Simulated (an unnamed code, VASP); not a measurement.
**WS2: VASP beside the unnamed code**

Contents of INCAR:

```
SYSTEM = WS2
PREC = Accurate ; ENCUT = 520
EDIFF = 1E-6 ; ISMEAR = -1
SIGMA = 0.02 ; LREAL = .FALSE.
LASPH = .TRUE. ; NELM = 150
ALGO = Normal ; ISIF = 2
LWAVE = .FALSE. ; LCHARG = .FALSE.
ISPIN = 2 ; MAGMOM = 2 2 0 0 0 0
LORBIT = 11 ; LMAXMIX = 4
GGA = PE ; IBRION = 2
NSW = 80 ; EDIFFG = -0.02
KPAR = 8
```

File KPOINTS:

```
regular mesh
0
G
  16 16 4
  0 0 0
```

The input POSCAR:

```
WS2
1.0
    3.1946942321      0.0000000000      0.0000000000
   -1.5973471161      2.7666863623      0.0000000000
    0.0000000000      0.0000000000     12.4851633333
W S
2 4
Direct
    0.3333333333      0.6666666667      0.2500000000
    0.6666666667      0.3333333333      0.7500000000
    0.3333333333      0.6666666667      0.6220616243
    0.6666666667      0.3333333333      0.1220616243
    0.3333333333      0.6666666667      0.8779383757
    0.6666666667      0.3333333333      0.3779383757
```

Input for the unnamed code:

```yaml
crystal:
  lattice:
    - [3.1946942321, 0.0, 0.0]
    - [-1.5973471161, 2.7666863623, 0.0]
    - [0.0, 0.0, 12.4851633333]
  atoms:
    - { symbol: W, position: [0.3333333333, 0.6666666667, 0.25], spin: 2.0 }
    - { symbol: W, position: [0.6666666667, 0.3333333333, 0.75], spin: 2.0 }
    - { symbol: S, position: [0.3333333333, 0.6666666667, 0.6220616243] }
    - { symbol: S, position: [0.6666666667, 0.3333333333, 0.1220616243] }
    - { symbol: S, position: [0.3333333333, 0.6666666667, 0.8779383757] }
    - { symbol: S, position: [0.6666666667, 0.3333333333, 0.3779383757] }
magnetization:
  spin_polarized: true
kpoints:
  mp_grid: { grid: [16, 16, 4] }
scf:
  occupations: { method: fermi_dirac, width: 0.02 }
hamiltonian:
  xc: pbe
  pseudopotentials: { kind: paw }
output:
  forces: true
  stress: true
  populations: true
  efg: { quadrupole_moments_barn: { S: -0.0694 }, contact_densities: true }
relax:
  f_tol: 0.02
  max_steps: 60
```

Change from the starting cell: volume scaled by 1.04, ions relaxed.

Alike in both runs: task relaxation of the atoms; functional PBE; k mesh 16 × 16 × 4; occupations fermi-dirac, width 0.02 eV; collinear spin.

```csv
,VASP,unnamed code
version,VASP 6.6.1,unnamed code
potentials or method,"VASP PAW PBE potentials, release 64 (W_sv, S)","plane-wave PAW, scalar-relativistic"
plane-wave cutoff (eV),520,420
valence electrons in the cell,52,52
```

|  | VASP | unnamed code | unnamed code less VASP |
| --- | --- | --- | --- |
| gap on the k mesh at the Fermi level, each at its own relaxed structure (eV) | 1.07 | 1.05 | -0.015 |
| net moment per atom (μB) | 0.00 | 0.00 | 0.000 |

The unnamed code's warnings: seeded moment not kept, stress scf threshold loose.

Neither program's run includes spin-orbit coupling.

Run times:

- unnamed code: 91 s of wall time on 1 thread of an Intel Xeon Platinum 8488C (Sapphire Rapids), started by `dft run input.yaml --threads 1 --pin off --max-ram 3072MiB --backend cpu --events-out ev --progress --plain --runs-dir out`.

Each time is that of a single run on a shared host, so it is rough. The unnamed code's time covers its whole relaxation, of 4 steps. The unnamed code was a development build.
